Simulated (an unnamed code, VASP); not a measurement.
Ta2Si2O: VASP beside the unnamed code

```
CELL_PARAMETERS angstrom
1.70467 0.98419 7.12986
-1.70467 0.98419 7.12986
0.00000 -1.96838 7.12986
ATOMIC_POSITIONS crystal
Ta 0.72943 0.72943 0.72943
Ta 0.27057 0.27057 0.27057
Si 0.13718 0.13718 0.13718
Si 0.86282 0.86282 0.86282
O 0.00000 0.00000 0.00000
```

Alike in both runs: functional PBE; k mesh 6 × 6 × 6; occupations gaussian, width 0.1 eV; no spin polarisation.

The unnamed code relaxed the structure, and its values are those at the end. VASP's run is a single point on that final structure, the one shown.

```csv
,VASP,unnamed code
version,VASP 6.6.1,unnamed code
potentials or method,"VASP PAW PBE potentials, release 64 (Ta_pv, Si, O)","scalar-relativistic, plane waves, PAW"
plane-wave cutoff (eV),520,420
valence electrons in the cell,36,40
```

VASP gave:

* gap on the k mesh at the Fermi level (eV): none
* pressure (GPa): 0.2
* rms of the force components (eV/Å): 0.011

**Question.** What did the unnamed code give for the same quantities?

**Answer.** gap on the k mesh at the Fermi level (eV): none; pressure (GPa): 0.1; rms of the force components (eV/Å): 0.000.

A gap of «none» marks a metal or a gap that the smearing closes. The functional is the same, so the differences come from potentials, cutoffs and numerics. VASP's potentials hold 36 valence electrons a cell and the unnamed code's 40, so a difference there can come from the potentials and not from the codes.

Spin-orbit coupling is off throughout.

How long it took:

- unnamed code: 48 s of wall time on 1 thread of an Intel Xeon 6975P-C (Granite Rapids), started by `dft run input.yaml --threads 1 --pin off --max-ram 2560MiB --backend cpu --events-out ev --progress --plain --runs-dir out`.

Each run was timed once on a host shared with other jobs, which can slow it. The unnamed code's time covers its whole relaxation, of 20 steps. The unnamed code was a development build. These times show the scale of the cost.
